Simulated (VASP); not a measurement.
Wanted: the native input for a VASP 6.6.1 run.

```
Task                   : relaxation of cell and atoms
Functional             : PBEsol
Potentials or basis    : VASP PAW PBE potentials, release 64 (Zn)
Cutoff                 : 500 eV
k mesh                 : 14 × 14 × 14
Occupations            : fermi-dirac, width 0.1 eV
Spin                   : no spin polarisation
Dipole correction      : no
Further INCAR settings : ALGO = Normal; EDIFF = 1e-07; IBRION = 2; EDIFFG = -0.01; NSW = 80; ISIF = 3
```

The structure of Zn lies in POSCAR:

```
Zn
1.0
    0.0000000000      1.9665497572      1.9665497572
    1.9665497572      0.0000000000      1.9665497572
    1.9665497572      1.9665497572      0.0000000000
Zn
1
Direct
    0.0000000000      0.0000000000      0.0000000000
```

This isn't the form of Zn at room conditions, which is hcp.

The input as run:

INCAR

```
PREC = Accurate
ENCUT = 500
EDIFF = 1E-7
ISMEAR = -1
SIGMA = 0.1
LREAL = F
LASPH = T
NELM = 120
ALGO = Normal
ISIF = 3
LWAVE = F
LCHARG = F
GGA = PS
IBRION = 2
NSW = 80
EDIFFG = -0.01
GGA_COMPAT = F
NELMIN = 4
```

KPOINTS

```
Automatic mesh
0
Gamma
  14 14 14
```

Potentials or basis: VASP PAW PBE potentials, release 64 (Zn).

Command:

```bash
$ cat potpaw_PBE.64/Zn/POTCAR > POTCAR
$ mpirun -np 1 vasp_std > vasp.out
```

It gave:

```yaml
Relaxed_volume: 14.25 Å³/atom
Relaxed_cell: a = 2.722 Å, b = 2.722 Å, c = 2.722 Å, α = 60.00°, β = 60.00°, γ = 60.00°
Space_group_after_relaxing_to_0.1_Å: Fm-3m (No. 225)
Energy_gained_by_relaxing: 15.2 meV/atom
Ionic_steps: 3
Pressure_after_relaxing: 0.0 GPa
Band_gap_on_the_k_mesh: zero (bands 6 and 7 overlap by 2.76 eV)
```

Caveat: the PAW data sets were made with another functional, which shifts forces and pressure a little.

Wall time 31 s on 1 thread of Intel Xeon 8481C, on a shared host, peak memory 0.13 GiB.
